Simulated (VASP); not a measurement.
# CdTe in VASP: further runs

Runs on CdTe. Level: PBE+D3(BJ). Tasks: single point.

Program: VASP 6.6.1. These are calculated values, not measurements. Logs are shortened: lines on timing, memory, paths and dates and some standing lists are left out, and cuts for length are marked.

### 1 The cell of the first run

The cell holds a slab with vacuum, 2 atoms: a = 4.690 Å, b = 4.690 Å, c = 28.000 Å, α = 90.00°, β = 90.00°, γ = 120.00°.

### 2 Single point, PBE+D3(BJ)

Contents of INCAR:

```
PREC     = Accurate       # precision mode
ENCUT    = 400            # plane-wave cutoff, eV
EDIFF    = 1E-6           # SCF threshold, eV
ISMEAR   = 0              # smearing method
SIGMA    = 0.02           # smearing width, eV
LREAL    = F              # projectors in reciprocal space
LASPH    = T              # aspherical terms in the spheres
NELM     = 120            # most SCF steps
ALGO     = Normal         # electronic algorithm
ISIF     = 2              # what is computed and relaxed
LWAVE    = F              # write WAVECAR
LCHARG   = F              # write CHGCAR
LDIPOL   = T            
IDIPOL   = 3            
DIPOL    = 0.5 0.5 0.500
GGA      = PE             # functional
IVDW     = 12             # dispersion correction
NBANDS   = 16             # bands
GGA_COMPAT= F            
NELMDL   = -8
```

Contents of KPOINTS:

```
Automatic mesh
0
Gamma
  9 9 1
```

Contents of POSCAR:

```
CdTe
1.0
    4.6900000000      0.0000000000      0.0000000000
   -2.3450000000      4.0616591438      0.0000000000
    0.0000000000      0.0000000000     28.0000000000
Cd Te
1 1
Direct
    0.3333333333      0.6666666667      0.5076607143
    0.6666666667      0.3333333333      0.4923392857
```

Potentials or basis: VASP PAW PBE potentials, release 64 (Cd, Te).

The run is started by

```
$ cat potpaw_PBE.64/Cd/POTCAR potpaw_PBE.64/Te/POTCAR > POTCAR
$ mpirun -np 1 vasp_std > vasp.out
```

OUTCAR:

```text
PREC = Accurate
   ENCUT = 400
   EDIFF = 1E-6
   ISMEAR = 0
   LREAL = F
   LASPH = T
   NELM = 120
   ISIF = 2
   GGA = PE
   IVDW = 12
   NELMDL = -8
 IVDW          = 12

 ion  position               nearest neighbor table
   1  0.333  0.667  0.508-   2 2.74   2 2.74   2 2.74
   2  0.667  0.333  0.492-   1 2.74   1 2.74   1 2.74

  LATTYP: Found a hexagonal cell.
 ALAT       =     4.6900000000
 C/A-ratio  =     5.9701492537

  Lattice vectors:

 A1 = (   4.6900000000,   0.0000000000,   0.0000000000)
 A2 = (  -2.3450000000,   4.0616591438,   0.0000000000)
 A3 = (   0.0000000000,   0.0000000000,  28.0000000000)

Analysis of symmetry for initial positions (statically):
=====================================================================
 Subroutine PRICEL returns:
 Original cell was already a primitive cell.

 Routine SETGRP: Setting up the symmetry group for a
 hexagonal supercell.

 Subroutine GETGRP returns: Found  6 space group operations
 (whereof  6 operations were pure point group operations)
 out of a pool of 24 trial point group operations.

The static configuration has the point symmetry C_3v.

Analysis of symmetry for dynamics (positions and initial velocities):
=====================================================================
 Subroutine PRICEL returns:
 Original cell was already a primitive cell.

 Routine SETGRP: Setting up the symmetry group for a
 hexagonal supercell.

 Subroutine GETGRP returns: Found  6 space group operations
 (whereof  6 operations were pure point group operations)
 out of a pool of 24 trial point group operations.

The dynamic configuration has the point symmetry C_3v.

 Subroutine INISYM returns: Found  6 space group operations
 (whereof  6 operations are pure point group operations),
 and found     1 'primitive' translations

----------------------------------------------------------------------------------------

                                     Primitive cell

  volume of cell :     533.3771

  direct lattice vectors                    reciprocal lattice vectors
     4.690000000  0.000000000  0.000000000     0.213219616  0.123102403  0.000000000
    -2.345000000  4.061659144  0.000000000     0.000000000  0.246204806  0.000000000
     0.000000000  0.000000000 28.000000000     0.000000000  0.000000000  0.035714286

  length of vectors
     4.690000000  4.690000000 28.000000000     0.246204806  0.246204806  0.035714286

  position of ions in fractional coordinates (direct lattice)
     0.333333333  0.666666667  0.507660714
     0.666666667  0.333333333  0.492339286

  ion indices of the primitive-cell ions
   primitive index   ion index
                 1           1
                 2           2

----------------------------------------------------------------------------------------

 KPOINTS: Automatic mesh

Automatic generation of k-mesh.
 Grid dimensions read from file:
 generate k-points for:    9    9    1

 Generating k-lattice:

  Cartesian coordinates                     Fractional coordinates (reciprocal lattice)
     0.023691068  0.013678045  0.000000000     0.111111111  0.000000000  0.000000000
     0.000000000  0.027356090  0.000000000     0.000000000  0.111111111  0.000000000
     0.000000000  0.000000000  0.035714286     0.000000000  0.000000000  1.000000000

  Length of vectors
     0.027356090  0.027356090  0.035714286

  Shift w.r.t. Gamma in fractional coordinates (k-lattice)
     0.000000000  0.000000000  0.000000000

 Subroutine IBZKPT returns following result:
 ===========================================

 Found     12 irreducible k-points:

 Following reciprocal coordinates:
            Coordinates               Weight
  0.000000  0.000000  0.000000      1.000000
  0.111111  0.000000  0.000000      6.000000
  0.222222  0.000000  0.000000      6.000000
  0.333333  0.000000  0.000000      6.000000
  0.444444  0.000000  0.000000      6.000000
  0.111111  0.111111  0.000000      6.000000
  0.222222  0.111111  0.000000     12.000000
  0.333333  0.111111  0.000000     12.000000
  0.444444  0.111111  0.000000      6.000000
  0.222222  0.222222  0.000000      6.000000
  0.333333  0.222222  0.000000     12.000000
  0.333333  0.333333  0.000000      2.000000
   k-points           NKPTS =     12   k-points in BZ     NKDIM =     12   number of bands    NBANDS=     16
   number of dos      NEDOS =    301   number of ions     NIONS =      2
   total plane-waves  NPLWV = 196608
   dimension x,y,z NGX =    32 NGY =   32 NGZ =  192
   dimension x,y,z NGXF=    64 NGYF=   64 NGZF=  384
   ions per type =               1   1
   NGX,Y,Z   is equivalent  to a cutoff of  11.34, 11.34, 11.40 a.u.
   NGXF,Y,Z  is equivalent  to a cutoff of  22.69, 22.69, 22.80 a.u.
 SYSTEM =  unknown system
   PREC   = accura    normal or accurate (medium, high low for compatibility)
   ISTART =      0    job   : 0-new  1-cont  2-samecut
   ICHARG =      2    charge: 1-file 2-atom 10-const
   ISPIN  =      1    spin polarized calculation?
   LNONCOLLINEAR =      F non collinear calculations
   LSORBIT =      F    spin-orbit coupling
   LASPH  =      T    aspherical Exc in radial PAW
   ENCUT  =  400.0 eV  29.40 Ry    5.42 a.u.   7.65  7.65 45.66*2*pi/ulx,y,z
   NELM   =    120;   NELMIN=  2; NELMDL= -8     # of ELM steps
   EDIFF  = 0.1E-05   stopping-criterion for ELM
   LREAL  =      F    real-space projection
   EDIFFG = 0.1E-04   stopping-criterion for IOM
   NSW    =      0    number of steps for IOM
   IBRION =     -1    ionic relax: 0-MD 1-quasi-New 2-CG
   NFREE  =      0    steps in history (QN), initial steepest desc. (CG)
   ISIF   =      2    stress and relaxation
   ISYM   =      2    0-nonsym 1-usesym 2-fastsym
   POTIM  = 0.5000    time-step for ionic-motion
   TEBEG  =    0.0;   TEEND  =   0.0 temperature during run
   PSTRESS=    0.0 pullay stress
   NELECT =      18.0000    total number of electrons
   NUPDOWN=      -1.0000    fix difference up-down
   EMIN   =  10.00;   EMAX   =-10.00  energy-range for DOS
   EFERMI =   0.00;   METHOD = LEGACY
   ISMEAR =     0;   SIGMA  =   0.02  broadening in eV -4-tet -1-fermi 0-gaus
   EFERMI_NEDOS =   21; number of points for ismear=-14 and -15
   IALGO  =     38    algorithm
   IMIX   =      4    mixing-type and parameters
     AMIX     =   0.40;   BMIX     =  1.00
     AMIX_MAG =   1.60;   BMIX_MAG =  1.00
  volume/ion in A,a.u.               =     266.69      1799.70
  Fermi-wavevector in a.u.,A,eV,Ry     =   0.529039  0.999738  3.808027  0.279882
  Thomas-Fermi vector in A             =   1.550950
   LORBIT       =      0    0 simple, 1 ext, 2 COOP (PROOUT), +10 PAW based schemes
   GGA     = PE    functional components
   LHFCALC =     F    Hartree Fock is set to
   AEXX    =    0.0000 exact exchange contribution
   IVDW    =    12    specifies the selected vdW correction
   LEPSILON=     F    determine dielectric tensor
   LRPA    =     F    only Hartree local field effects (RPA)
 non-spin polarized calculation
 Gauss-broadening in eV      SIGMA  =   0.02
  energy-cutoff  :      400.00
  volume of cell :      533.38
 maximum number of plane-waves:      9757
 NGX is ok and might be reduce to    32
   NGX = 15   NGY = 15   NGZ = 91

 dipolmoment           0.000000      0.000000      0.000001 electrons x Angstroem

 number of electron      17.9999996 magnetization

 dipolmoment           0.000000      0.000000     -0.064930 electrons x Angstroem

 Free energy of the ion-electron system (eV)
  ---------------------------------------------------
  ext. energy  EPLUGINS =         0.00000000
  ---------------------------------------------------
  free energy    TOTEN  =        -4.30968525 eV

  energy without entropy =       -4.30968525  energy(sigma->0) =       -4.30968525

 E-fermi :  -4.4430     XC(G=0):  -1.5295

 val. band max:       -4.5300124247   @ k =   0.0000   0.0000   0.0000
 cond. band min:      -3.3160652905   @ k =   0.0000   0.0000   0.0000
 fundamental gap:      1.2139471342
 Fermi energy:        -4.4429755910

 k-point     1 :       0.0000    0.0000    0.0000
  band No.  band energies     occupation
      1     -14.8998      2.00000
      2     -12.5555      2.00000
      3     -12.5555      2.00000
      4     -12.2696      2.00000
      5     -12.2696      2.00000
      6     -12.0687      2.00000
[... 8 lines left out ...]
     15       0.8540      0.00000
     16       1.2534      0.00000

 k-point     2 :       0.1111    0.0000    0.0000
  band No.  band energies     occupation
      1     -14.8653      2.00000
      2     -12.5404      2.00000
      3     -12.5403      2.00000
      4     -12.2756      2.00000
      5     -12.2701      2.00000
      6     -12.0532      2.00000
[... 8 lines left out ...]
     15       1.1885      0.00000
     16       1.3160      0.00000

 k-point     3 :       0.2222    0.0000    0.0000
  band No.  band energies     occupation
      1     -14.7781      2.00000
      2     -12.5013      2.00000
      3     -12.4947      2.00000
      4     -12.2896      2.00000
      5     -12.2709      2.00000
      6     -12.0060      2.00000
[... 8 lines left out ...]
     15       1.5474      0.00000
     16       2.0169      0.00000

 k-point     4 :       0.3333    0.0000    0.0000
  band No.  band energies     occupation
      1     -14.6802      2.00000
      2     -12.4563      2.00000
      3     -12.4310      2.00000
      4     -12.3029      2.00000
      5     -12.2712      2.00000
      6     -11.9260      2.00000
[... 8 lines left out ...]
     15       2.2826      0.00000
     16       2.4990      0.00000

 k-point     5 :       0.4444    0.0000    0.0000
  band No.  band energies     occupation
      1     -14.6176      2.00000
      2     -12.4268      2.00000
      3     -12.3879      2.00000
      4     -12.3081      2.00000
      5     -12.2705      2.00000
      6     -11.8439      2.00000
[... 8 lines left out ...]
     15       2.7766      0.00000
     16       3.0719      0.00000

 k-point     6 :       0.1111    0.1111    0.0000
  band No.  band energies     occupation
      1     -14.8045      2.00000
      2     -12.5197      2.00000
      3     -12.5035      2.00000
      4     -12.2853      2.00000
      5     -12.2711      2.00000
      6     -12.0216      2.00000
[... 8 lines left out ...]
     15       1.4331      0.00000
     16       1.8705      0.00000

 k-point     7 :       0.2222    0.1111    0.0000
  band No.  band energies     occupation
      1     -14.7119      2.00000
      2     -12.4810      2.00000
      3     -12.4450      2.00000
      4     -12.2984      2.00000
      5     -12.2723      2.00000
      6     -11.9546      2.00000
[... 8 lines left out ...]
     15       1.8041      0.00000
     16       2.2947      0.00000

 k-point     8 :       0.3333    0.1111    0.0000
  band No.  band energies     occupation
      1     -14.6321      2.00000
      2     -12.4401      2.00000
      3     -12.3963      2.00000
      4     -12.3072      2.00000
      5     -12.2731      2.00000
      6     -11.8610      2.00000
[... 8 lines left out ...]
     15       2.5005      0.00000
     16       2.6729      0.00000

 k-point     9 :       0.4444    0.1111    0.0000
  band No.  band energies     occupation
      1     -14.6013      2.00000
      2     -12.4222      2.00000
      3     -12.3802      2.00000
      4     -12.3086      2.00000
      5     -12.2737      2.00000
      6     -11.8090      2.00000
[... 8 lines left out ...]
     15       3.0052      0.00000
     16       3.0586      0.00000

 k-point    10 :       0.2222    0.2222    0.0000
  band No.  band energies     occupation
      1     -14.6379      2.00000
      2     -12.4502      2.00000
      3     -12.3978      2.00000
      4     -12.3063      2.00000
      5     -12.2753      2.00000
      6     -11.8644      2.00000
[... 8 lines left out ...]
     15       2.1707      0.00000
     16       2.4729      0.00000

 k-point    11 :       0.3333    0.2222    0.0000
  band No.  band energies     occupation
      1     -14.5906      2.00000
      2     -12.4199      2.00000
      3     -12.3805      2.00000
      4     -12.3088      2.00000
      5     -12.2799      2.00000
      6     -11.7779      2.00000
[... 8 lines left out ...]
     15       2.8453      0.00000
     16       3.0750      0.00000

 k-point    12 :       0.3333    0.3333    0.0000
  band No.  band energies     occupation
      1     -14.5744      2.00000
      2     -12.4034      2.00000
      3     -12.3843      2.00000
      4     -12.3080      2.00000
      5     -12.2853      2.00000
      6     -11.7377      2.00000
[... 8 lines left out ...]
     15       2.9512      0.00000
     16       3.2086      0.00000

------------------------ aborting loop because EDIFF is reached ----------------------------------------

 vacuum level on the upper side and lower side of the slab       (xc-potential included)        -0.307         0.297

 Edisp (eV)   -0.30061

 E8    (eV) :    -0.1441

  FORCE on cell =-STRESS in cart. coord.  units (eV):
  Direction    XX          YY          ZZ          XY          YZ          ZX
  --------------------------------------------------------------------------------------
  -------------------------------------------------------------------------------------
  Total       0.07640     0.07640    -0.10054    -0.00000     0.00000     0.00000
  in kB       0.22949     0.22949    -0.30200    -0.00000     0.00000     0.00000
  external pressure =        0.05 kB  Pullay stress =        0.00 kB

 VOLUME and BASIS-vectors are now :
 -----------------------------------------------------------------------------
  energy-cutoff  :      400.00
  volume of cell :      533.38
      direct lattice vectors                 reciprocal lattice vectors
     4.690000000  0.000000000  0.000000000     0.213219616  0.123102403  0.000000000
    -2.345000000  4.061659144  0.000000000     0.000000000  0.246204806  0.000000000
     0.000000000  0.000000000 28.000000000     0.000000000  0.000000000  0.035714286

 POSITION                                       TOTAL-FORCE (eV/Angst)
 -----------------------------------------------------------------------------------
     -0.00000      2.70777     14.21450        -0.000000      0.000000      0.072308
      2.34500      1.35389     13.78550         0.000000     -0.000000     -0.072308
 -----------------------------------------------------------------------------------
    total drift:                               -0.000000      0.000000     -0.000245

  FREE ENERGIE OF THE ION-ELECTRON SYSTEM (eV)
  ---------------------------------------------------
  free  energy   TOTEN  =        -4.6102980512 eV

  energy  without entropy=       -4.6102980512  energy(sigma->0) =       -4.61029805

 vacuum level on the upper side and lower side of the slab         0.629         1.244
```

Run time: 2 min. Hardware: 1 thread of Intel Xeon 8481C, shared host; peak memory 0.48 GiB.

What came out:

| Quantity | Value |
| --- | --- |
| Free energy | -4.6103 eV |
| Largest force | 0.072 eV/Å |
| Band gap on the k mesh | 1.21 eV |
| Dispersion energy per atom | -0.150 eV |

Forces on the atoms (eV/Å):
```
Cd   0.000  0.000  0.072
Te   0.000  0.000 -0.072
```

Caveat: spin-orbit coupling is left out, which moves the levels of the heavy elements.

### 3 Single point, PBE+D3(BJ)

This run uses another cell than the first one.

Contents of INCAR:

```
SYSTEM = CdTe
PREC = Accurate ; ENCUT = 400
EDIFF = 1E-6 ; ISMEAR = 0
SIGMA = 0.02 ; LREAL = .FALSE.
LASPH = .TRUE. ; NELM = 120
ALGO = Normal ; ISIF = 2
LWAVE = .FALSE. ; LCHARG = .FALSE.
LDIPOL = .TRUE. ; IDIPOL = 3
DIPOL = 0.5 0.5 0.500 ; GGA = PE
IVDW = 12 ; NBANDS = 16
GGA_COMPAT = .FALSE. ; NELMDL = -8
```

Contents of KPOINTS:

```
regular mesh
0
G
  9 9 1
  0 0 0
```

Contents of POSCAR:

```
CdTe
1.0
    4.4190000000      0.0000000000      0.0000000000
   -2.2095000000      3.8269662593      0.0000000000
    0.0000000000      0.0000000000     28.0000000000
Cd Te
1 1
Direct
    0.3333333333      0.6666666667      0.5076607143
    0.6666666667      0.3333333333      0.4923392857
```

Potentials or basis: VASP PAW PBE potentials, release 64 (Cd, Te).

The run is started by

```
$ cat potpaw_PBE.64/Cd/POTCAR potpaw_PBE.64/Te/POTCAR > POTCAR
$ mpirun -np 1 vasp_std > vasp.out
```

It took 1.7 min on 1 thread of Intel Xeon (Emerald Rapids), shared host; peak memory 0.45 GiB.

The run converged. Its results:

```
Free energy                : -4.3131 eV
Largest force              : 0.530 eV/Å
Band gap on the k mesh     : 1.70 eV
Dispersion energy per atom : -0.175 eV
```

Forces in eV/Å, atoms in the order of the input:
```
Cd   0.000  0.000  0.530
Te   0.000  0.000 -0.530
```

Levels at points of the mesh, in eV from the valence-band top:
```tsv
k point	band 5	band 6	band 7	band 8	band 9	band 10	band 11	band 12	band 13	band 14
(0.00, 0.00, 0.00)	-8.21	-7.92	-1.92	0.00	0.00	1.70	3.94	4.85	4.99	5.42
```

Caveat: spin-orbit coupling is left out, which moves the levels of the heavy elements.
